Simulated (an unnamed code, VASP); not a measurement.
Two plane-wave programs on ZrSi2

```
Zr Si
1.0
     1.85252   -7.39418    0.00000
     1.85252    7.39418    0.00000
     0.00000    0.00000    3.67911
Zr Si
2 4
Direct
  0.89466 0.10534 0.25000
  0.10534 0.89466 0.75000
  0.55310 0.44690 0.25000
  0.44690 0.55310 0.75000
  0.25031 0.74969 0.25000
  0.74969 0.25031 0.75000
```

Alike in both runs: functional PBE; k mesh 10 × 10 × 10; occupations gaussian, width 0.1 eV; no spin polarisation.

The unnamed code relaxed the structure, and its values are those at the end. VASP's run is a single point on that final structure, the one shown.

|  | VASP | unnamed code |
| --- | --- | --- |
| version | VASP 6.6.1 | unnamed code |
| potentials or method | VASP PAW PBE potentials, release 64 (Zr_sv, Si) | scalar-relativistic, plane waves, PAW |
| plane-wave cutoff (eV) | 520 | 420 |
| valence electrons in the cell | 40 | 40 |

|  | VASP | unnamed code | unnamed code less VASP |
| --- | --- | --- | --- |
| gap on the k mesh at the Fermi level (eV) | none | none | - |
| pressure (GPa) | 0.0 | 0.0 | -0.03 |
| rms of the force components (eV/Å) | 0.004 | 0.001 | -0.0032 |

A gap of «none» marks a metal or a gap that the smearing closes.

How long it took:

|  | unnamed code | VASP |
| --- | --- | --- |
| wall time | 94 s | not given |
| run on | 1 thread | 1 core |
| processor | Intel Xeon 6975P-C (Granite Rapids) | Intel Xeon 6975P-C (Granite Rapids) |
| launch command | `dft run input.yaml --threads 1 --pin off --max-ram 2560MiB --backend cpu --events-out ev --progress --plain --runs-dir out` | `mpirun -np 1 vasp_std > vasp.out` |

Each run was timed once on a shared host, so it is rough. The unnamed code's time covers its whole relaxation, of 6 steps. The unnamed code was a development build. These times show the scale of the cost.
